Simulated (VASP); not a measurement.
# Sn (P6_3/mmc) in VASP: relaxation of cell and atoms with PBEsol

Aim: the relaxation of cell and atoms of Sn with PBEsol.

Everything below comes from runs of VASP 6.6.1. Logs are shortened: lines on timing, memory, paths and dates and some standing lists are left out, and cuts for length are marked.

### Step 1. The cell of the first run

The structure is hexagonal, space group P6_3/mmc (No. 194). The conventional cell has a = 3.355 Å, b = 3.355 Å, c = 5.372 Å, α = 90.00°, β = 90.00°, γ = 120.00°. Within 4.4 Å of Sn (site symmetry -6m2) lie 12 Sn at 3.31 to 3.35 Å.

This isn't the form of Sn at room conditions, which is tetragonal (white tin).

### Step 2. Relaxation of cell and atoms, PBEsol

The input, INCAR:

```
ALGO = Fast
EDIFF = 1E-6
EDIFFG = -0.01
ENCUT = 600
GGA = PS
IBRION = 2
ISIF = 3
ISMEAR = 0
LASPH = True
LCHARG = False
LREAL = False
LWAVE = False
NELM = 80
NSW = 80
PREC = Accurate
SIGMA = 0.1
```

The input, KPOINTS:

```
k-points
0
Gamma
  12 12 8
```

The input, POSCAR:

```
Sn
1.0
    3.3549798467      0.0000000000      0.0000000000
   -1.6774899233      2.9054977764      0.0000000000
    0.0000000000      0.0000000000      5.3716859170
Sn
2
Direct
    0.3333333333      0.6666666667      0.2500000000
    0.6666666667      0.3333333333      0.7500000000
```

Potentials or basis: VASP PAW PBE potentials, release 64 (Sn_d).

On the command line:

```sh
cat potpaw_PBE.64/Sn_d/POTCAR > POTCAR
mpirun -np 1 vasp_std > vasp.out
```

OUTCAR:

```text
EDIFF = 1E-6
   EDIFFG = -0.01
   ENCUT = 600
   GGA = PS
   IBRION = 2
   ISIF = 3
   ISMEAR = 0
   LASPH = True
   LREAL = False
   NELM = 80
   NSW = 80
   PREC = Accurate

 ion  position               nearest neighbor table
   1  0.333  0.667  0.250-   2 3.31   2 3.31   2 3.31   2 3.31   2 3.31   2 3.31
   2  0.667  0.333  0.750-   1 3.31   1 3.31   1 3.31   1 3.31   1 3.31   1 3.31

  LATTYP: Found a hexagonal cell.
 ALAT       =     3.3549798467
 C/A-ratio  =     1.6011082517

  Lattice vectors:

 A1 = (   3.3549798467,   0.0000000000,   0.0000000000)
 A2 = (  -1.6774899233,   2.9054977764,   0.0000000000)
 A3 = (   0.0000000000,   0.0000000000,   5.3716859170)

Analysis of symmetry for initial positions (statically):
=====================================================================
 Subroutine PRICEL returns:
 Original cell was already a primitive cell.

 Routine SETGRP: Setting up the symmetry group for a
 hexagonal supercell.

 Subroutine GETGRP returns: Found 24 space group operations
 (whereof 12 operations were pure point group operations)
 out of a pool of 24 trial point group operations.

The static configuration has the point symmetry D_3d.
 The point group associated with its full space group is D_6h.

Analysis of symmetry for dynamics (positions and initial velocities):
=====================================================================
 Subroutine PRICEL returns:
 Original cell was already a primitive cell.

 Routine SETGRP: Setting up the symmetry group for a
 hexagonal supercell.

 Subroutine GETGRP returns: Found 24 space group operations
 (whereof 12 operations were pure point group operations)
 out of a pool of 24 trial point group operations.

The dynamic configuration has the point symmetry D_3d.
 The point group associated with its full space group is D_6h.

 Subroutine INISYM returns: Found 24 space group operations
 (whereof 12 operations are pure point group operations),
 and found     1 'primitive' translations

----------------------------------------------------------------------------------------

                                     Primitive cell

  volume of cell :      52.3626

  direct lattice vectors                    reciprocal lattice vectors
     3.354979847  0.000000000  0.000000000     0.298064384  0.172087552  0.000000000
    -1.677489923  2.905497776  0.000000000     0.000000000  0.344175104  0.000000000
     0.000000000  0.000000000  5.371685917     0.000000000  0.000000000  0.186161294

  length of vectors
     3.354979847  3.354979847  5.371685917     0.344175104  0.344175104  0.186161294

  position of ions in fractional coordinates (direct lattice)
     0.333333333  0.666666667  0.250000000
     0.666666667  0.333333333  0.750000000

  ion indices of the primitive-cell ions
   primitive index   ion index
                 1           1
                 2           2

----------------------------------------------------------------------------------------

 KPOINTS: k-points

Automatic generation of k-mesh.
 Grid dimensions read from file:
 generate k-points for:   12   12    8

 Generating k-lattice:

  Cartesian coordinates                     Fractional coordinates (reciprocal lattice)
     0.024838699  0.014340629  0.000000000     0.083333333  0.000000000  0.000000000
     0.000000000  0.028681259  0.000000000     0.000000000  0.083333333  0.000000000
     0.000000000  0.000000000  0.023270162     0.000000000  0.000000000  0.125000000

  Length of vectors
     0.028681259  0.028681259  0.023270162

  Shift w.r.t. Gamma in fractional coordinates (k-lattice)
     0.000000000  0.000000000  0.000000000

 Subroutine IBZKPT returns following result:
 ===========================================

 Found     95 irreducible k-points:

 Following reciprocal coordinates:
            Coordinates               Weight
  0.000000  0.000000  0.000000      1.000000
  0.083333 -0.000000  0.000000      6.000000
  0.166667 -0.000000  0.000000      6.000000
  0.250000 -0.000000  0.000000      6.000000
  0.333333 -0.000000  0.000000      6.000000
  0.416667 -0.000000  0.000000      6.000000
[... 16 lines left out ...]
  0.250000 -0.000000  0.125000     12.000000
  0.333333 -0.000000  0.125000     12.000000
 [... further k-points ...]
   k-points           NKPTS =     95   k-points in BZ     NKDIM =     95   number of bands    NBANDS=     18
   number of dos      NEDOS =    301   number of ions     NIONS =      2
   total plane-waves  NPLWV =  37632
   dimension x,y,z NGX =    28 NGY =   28 NGZ =   48
   dimension x,y,z NGXF=    56 NGYF=   56 NGZF=   96
   ions per type =               2
   NGX,Y,Z   is equivalent  to a cutoff of  13.87, 13.87, 14.86 a.u.
   NGXF,Y,Z  is equivalent  to a cutoff of  27.75, 27.75, 29.71 a.u.
 SYSTEM =  unknown system
   PREC   = accura    normal or accurate (medium, high low for compatibility)
   ISTART =      0    job   : 0-new  1-cont  2-samecut
   ICHARG =      2    charge: 1-file 2-atom 10-const
   ISPIN  =      1    spin polarized calculation?
   LNONCOLLINEAR =      F non collinear calculations
   LSORBIT =      F    spin-orbit coupling
   LASPH  =      T    aspherical Exc in radial PAW
   ENCUT  =  600.0 eV  44.10 Ry    6.64 a.u.   6.70  6.70 10.73*2*pi/ulx,y,z
   NELM   =     80;   NELMIN=  2; NELMDL= -5     # of ELM steps
   EDIFF  = 0.1E-05   stopping-criterion for ELM
   LREAL  =      F    real-space projection
   EDIFFG = -.1E-01   stopping-criterion for IOM
   NSW    =     80    number of steps for IOM
   IBRION =      2    ionic relax: 0-MD 1-quasi-New 2-CG
   NFREE  =      1    steps in history (QN), initial steepest desc. (CG)
   ISIF   =      3    stress and relaxation
   ISYM   =      2    0-nonsym 1-usesym 2-fastsym
   POTIM  = 0.5000    time-step for ionic-motion
   TEBEG  =    0.0;   TEEND  =   0.0 temperature during run
   PSTRESS=    0.0 pullay stress
   NELECT =      28.0000    total number of electrons
   NUPDOWN=      -1.0000    fix difference up-down
   EMIN   =  10.00;   EMAX   =-10.00  energy-range for DOS
   EFERMI =   0.00;   METHOD = LEGACY
   ISMEAR =     0;   SIGMA  =   0.10  broadening in eV -4-tet -1-fermi 0-gaus
   EFERMI_NEDOS =   21; number of points for ismear=-14 and -15
   IALGO  =     68    algorithm
   IMIX   =      4    mixing-type and parameters
     AMIX     =   0.40;   BMIX     =  1.00
     AMIX_MAG =   1.60;   BMIX_MAG =  1.00
  volume/ion in A,a.u.               =      26.18       176.68
  Fermi-wavevector in a.u.,A,eV,Ry     =   1.328782  2.511034 24.023293  1.765662
  Thomas-Fermi vector in A             =   2.457994
   LORBIT       =      0    0 simple, 1 ext, 2 COOP (PROOUT), +10 PAW based schemes
   GGA     = PS    functional components
   LHFCALC =     F    Hartree Fock is set to
   AEXX    =    0.0000 exact exchange contribution
   IVDW    =     0    specifies the selected vdW correction
   LEPSILON=     F    determine dielectric tensor
   LRPA    =     F    only Hartree local field effects (RPA)
 conjugate gradient relaxation of ions
 non-spin polarized calculation
 RMM-DIIS sequential band-by-band and
 Gauss-broadening in eV      SIGMA  =   0.10
  energy-cutoff  :      600.00
  volume of cell :       52.36
 maximum number of plane-waves:      1785
 NGX is ok and might be reduce to    28
   NGX = 13   NGY = 13   NGZ = 21

--------------------------------------- Ionic step        1  -------------------------------------------

 number of electron      28.0000004 magnetization

 Free energy of the ion-electron system (eV)
  ---------------------------------------------------
  ext. energy  EPLUGINS =         0.00000000
  ---------------------------------------------------
  free energy    TOTEN  =        -8.47749279 eV

  energy without entropy =       -8.47339585  energy(sigma->0) =       -8.47544432

------------------------ aborting loop because EDIFF is reached ----------------------------------------

  FORCE on cell =-STRESS in cart. coord.  units (eV):
  Direction    XX          YY          ZZ          XY          YZ          ZX
  --------------------------------------------------------------------------------------
  -------------------------------------------------------------------------------------
  Total       -0.0679498     -0.0679498      0.1620460     -0.0000000      0.0000000     -0.0000000
  in kB       -2.0791098     -2.0791098      4.9582431     -0.0000000      0.0000000     -0.0000000
  external PRESSURE =       0.2666745 kB  Pullay stress =       0.0000000 kB
[... 165 lines left out ...]
  energy  without entropy=       -8.4725639536  energy(sigma->0) =       -8.47531797

--------------------------------------- Ionic step        6  -------------------------------------------

 number of electron      28.0000002 magnetization

 Free energy of the ion-electron system (eV)
  ---------------------------------------------------
  ext. energy  EPLUGINS =         0.00000000
  ---------------------------------------------------
  free energy    TOTEN  =        -8.47886221 eV

  energy without entropy =       -8.47379504  energy(sigma->0) =       -8.47632862

 E-fermi :   8.2523     XC(G=0): -10.6691

 val. band max:        8.2225309779   @ k =   0.1667   0.1667   0.1250
 cond. band min:       8.2623862588   @ k =   0.2500   0.2500   0.2500
 fundamental gap:      0.0398552809
 Fermi energy:         8.2523058257

 k-point     1 :       0.0000    0.0000    0.0000
  band No.  band energies     occupation
      1     -13.0703      2.00000
      2     -13.0694      2.00000
      3     -13.0623      2.00000
      4     -13.0623      2.00000
      5     -13.0502      2.00000
      6     -13.0502      2.00000
[... 10 lines left out ...]
     17      16.1669      0.00000
     18      16.4373      0.00000
[... 466 lines left out ...]
      2     -13.0753      2.00000
      3     -13.0710      2.00000
      4     -13.0419      2.00000
      5     -12.9946      2.00000
      6     -12.9793      2.00000
[... 10 lines left out ...]
     17      12.6632      0.00000
     18      14.7326      0.00000

 [... further k-points ...]

------------------------ aborting loop because EDIFF is reached ----------------------------------------

  FORCE on cell =-STRESS in cart. coord.  units (eV):
  Direction    XX          YY          ZZ          XY          YZ          ZX
  --------------------------------------------------------------------------------------
  -------------------------------------------------------------------------------------
  Total       -0.0100671     -0.0100671      0.0113071     -0.0000000      0.0000000      0.0000000
  in kB       -0.3072464     -0.3072464      0.3450913     -0.0000000      0.0000000      0.0000000
  external PRESSURE =      -0.0898005 kB  Pullay stress =       0.0000000 kB
[... 17 lines left out ...]
  FREE ENERGIE OF THE ION-ELECTRON SYSTEM (eV)
  ---------------------------------------------------
  free  energy   TOTEN  =        -8.4788622066 eV

  energy  without entropy=       -8.4737950402  energy(sigma->0) =       -8.47632862

 reached required accuracy - stopping structural energy minimisation
```

Wall time 11 min (1 thread of Intel Xeon 8259CL, shared host); peak memory 0.26 GiB.

Results:

* Free energy: -8.4789 eV
* Relaxed volume: 26.25 Å³/atom
* Relaxed cell: a = 3.331 Å, b = 3.331 Å, c = 5.463 Å, α = 90.00°, β = 90.00°, γ = 120.00°
* Space group after relaxing (to 0.1 Å): P6_3/mmc (No. 194)
* Energy gained by relaxing: 0.7 meV/atom
* Ionic steps: 6
* Pressure after relaxing: 0.0 GPa
* Band gap on the k mesh: zero (bands 14 and 15 overlap by 8.64 eV)

The path:
| step | energy change (eV) | largest force (eV/Å) | pressure (GPa) | volume (Å³) |
| --- | --- | --- | --- | --- |
| 1 | 0.0000 | 0.0000 | 0.03 | 52.36 |
| 2 | -0.0007 | 0.0000 | 0.01 | 52.40 |
| 3 | -0.0010 | 0.0000 | 0.01 | 52.42 |
| 4 | -0.0013 | 0.0000 | 0.01 | 52.48 |
| 5 | -0.0006 | 0.0000 | -0.06 | 52.58 |
| 6 | -0.0014 | 0.0000 | -0.01 | 52.50 |

Final structure:
```
Sn
1.0
     3.33110    0.00000    0.00000
    -1.66555    2.88481    0.00000
     0.00000    0.00000    5.46288
Sn
2
Direct
  0.33333 0.66667 0.25000
  0.66667 0.33333 0.75000
```

Caveat: the PAW data sets were made with another functional, which shifts forces and pressure a little; spin-orbit coupling is left out, which moves the levels of the heavy elements.

The gap in the log of VASP goes by the Fermi energy; the results here count the filled bands.